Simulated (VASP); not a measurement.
A run of VASP 6.6.1:

INCAR

```
PREC = Accurate
ENCUT = 500
EDIFF = 1E-6
ISMEAR = 0
SIGMA = 0.1
LREAL = F
LASPH = T
NELM = 120
ALGO = Normal
ISIF = 2
LWAVE = F
LCHARG = F
GGA = PE
NBANDS = 13
GGA_COMPAT = F
```

KPOINTS

```
Automatic mesh
0
Gamma
  14 14 14
```

The input POSCAR:

```
Pb
1.0
    0.0000000000      2.5209326174      2.5209326174
    2.5209326174      0.0000000000      2.5209326174
    2.5209326174      2.5209326174      0.0000000000
Pb
1
Direct
    0.0000000000      0.0000000000      0.0000000000
```

Potentials or basis: VASP PAW PBE potentials, release 64 (Pb_d).

Launch:

```console
$ cat potpaw_PBE.64/Pb_d/POTCAR > POTCAR
$ mpirun -np 1 vasp_std > vasp.out
```

Hardware: 1 thread of Intel Xeon 8259CL, on a shared host.

Q: How long does it take, and how much memory?

A: Wall time 54 s on 1 thread of Intel Xeon 8259CL (shared host), peak memory 0.18 GiB. Counts: scf iterations 10, k points 104.
